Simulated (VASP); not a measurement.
A run of VASP 6.6.1 is set up as follows.

File INCAR:

```
SYSTEM = VN2
  PREC = Accurate
  ENCUT = 520
  EDIFF = 1E-7
  ISMEAR = 0
  SIGMA = 0.1
  LREAL = .FALSE.
  LASPH = .TRUE.
  NELM = 80
  ALGO = Normal
  ISIF = 2
  LWAVE = .FALSE.
  LCHARG = .FALSE.
  NBANDS = 32
```

The input KPOINTS:

```
Automatic mesh
0
G
  12 12 12
  0 0 0
```

File POSCAR:

```
VN2
1.0
   -2.1142580568      2.1142580568      2.4346497626
    2.1142580568     -2.1142580568      2.4346497626
    2.1142580568      2.1142580568     -2.4346497626
V N
2 4
Direct
    0.2500000000      0.2500000000      0.0000000000
    0.7500000000      0.7500000000      0.0000000000
    0.1140706510      0.6140706510      0.7281413020
    0.6140706510      0.8859293490      0.5000000000
    0.8859293490      0.3859293490      0.2718586980
    0.3859293490      0.1140706510      0.5000000000
```

Potentials or basis: VASP PAW LDA potentials, release 64 (V_sv, N).

Run with:

```sh
$ cat potpaw_LDA.64/V_sv/POTCAR potpaw_LDA.64/N/POTCAR > POTCAR
$ mpirun -np 1 vasp_std > vasp.out
```

(1) Estimate the pressure.

(2) Predict the band gap on the k mesh.

(3) Estimate the largest force.

## Answers

(1) 1.8 GPa.

(2) zero (bands 23 and 24 overlap by 0.43 eV).

(3) 0.156 eV/Å.

Caveat: the run has no spin polarisation.

Timing: the LDA single point behind this (6 atoms in its input) took 2 min of wall time on one MPI rank of Intel Xeon 6975P-C (Granite Rapids). The host was shared, so the time is rough.
